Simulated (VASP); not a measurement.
Set up this calculation in VASP 6.6.1, as the native input.

- Task: single point
- Functional: PBE
- Potentials or basis: VASP PAW PBE potentials, release 64 (Ca_sv, B)
- Cutoff: 500 eV
- k mesh: 6 × 6 × 4
- Occupations: gaussian, width 0.1 eV
- Spin: no spin polarisation
- Dipole correction: no
- Further INCAR settings: ALGO = Normal; EDIFF = 1e-06; NBANDS = 32

The structure of Ca3B5 lies in POSCAR:

```
Ca3B5
1.0
    4.5667320900      0.0000000000      0.0000000000
   -2.2833660500      3.9549060000      0.0000000000
    0.0000000000      0.0000000000      6.6407204900
Ca B
3 5
Direct
    0.0000000000      0.0000000000      0.6706712200
    0.0000000000      0.0000000000      0.3293287800
    0.0000000000      0.0000000000      0.0000000000
    0.3333333300      0.6666666700      0.0000000000
    0.6666666700      0.3333333300      0.0000000000
    0.4979568900      0.0000000000      0.5000000000
    0.0000000000      0.4979568900      0.5000000000
    0.5020431100      0.5020431100      0.5000000000
```

The cell was generated, and may not be a known phase.

One way to write it, as run:

INCAR

```
ALGO = Normal ; EDIFF = 1E-6
ENCUT = 500 ; GGA = PE
GGA_COMPAT = F ; ISIF = 2
ISMEAR = 0 ; LASPH = T
LCHARG = T ; LELF = T
LREAL = F ; LVHAR = T
LWAVE = F ; NBANDS = 32
NELM = 120 ; PREC = Accurate
SIGMA = 0.1
```

KPOINTS

```
k-points
0
Gamma
  6 6 4
```

Potentials or basis: VASP PAW PBE potentials, release 64 (Ca_sv, B).

Command:

```sh
$ cat potpaw_PBE.64/Ca_sv/POTCAR potpaw_PBE.64/B/POTCAR > POTCAR
$ mpirun -np 1 vasp_std > vasp.out
```

It gave:

- Pressure: 5.5 GPa
- Largest force: 0.403 eV/Å
- Band gap on the k mesh: zero (an odd number of electrons rules out a gap without spin polarisation)

Caveat: the stress differs along the axes, from -14 to 44 GPa; an odd number of electrons without spin polarisation forces a metal; a magnetic or distorted state may lie lower.

Wall time 98 s on 1 thread of Intel Xeon 8481C (shared host), peak memory 0.26 GiB.
